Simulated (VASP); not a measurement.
A run of VASP 6.6.1:

INCAR

```
PREC     = Accurate       # precision mode
ENCUT    = 520            # plane-wave cutoff, eV
EDIFF    = 1E-8           # SCF threshold, eV
ISMEAR   = -1             # smearing method
SIGMA    = 0.08           # smearing width, eV
LREAL    = F              # projectors in reciprocal space
LASPH    = T              # aspherical terms in the spheres
NELM     = 150            # most SCF steps
ALGO     = Normal         # electronic algorithm
ISIF     = 2              # what is computed and relaxed
LWAVE    = F              # write WAVECAR
LCHARG   = F              # write CHGCAR
ISPIN    = 2              # spin polarisation
MAGMOM   = 4              # initial moments
LORBIT   = 11             # projections on sites
LMAXMIX  = 6              # l up to which the mixer works
GGA      = PE             # functional
LEFG     = T            
NBANDS   = 20             # bands
```

Contents of KPOINTS:

```
regular mesh
0
Gamma
  12 12 12
```

Contents of POSCAR:

```
Ho
1.0
   -2.0513260568      2.0513260568      2.0513260568
    2.0513260568     -2.0513260568      2.0513260568
    2.0513260568      2.0513260568     -2.0513260568
Ho
1
Direct
    0.0000000000      0.0000000000      0.0000000000
```

Potentials or basis: VASP PAW PBE potentials, release 64 (Ho).

Command:

```sh
$ cat potpaw_PBE.64/Ho/POTCAR > POTCAR
$ mpirun -np 1 vasp_std > vasp.out
```

Hardware: 1 thread of AMD EPYC 7R13, on a shared host.

Q: How long does it take, and how much memory?

A: It took 6.8 min on 1 thread of AMD EPYC 7R13, with other jobs on the host, peak memory 0.21 GiB. Counts: scf iterations 25, k points 72.
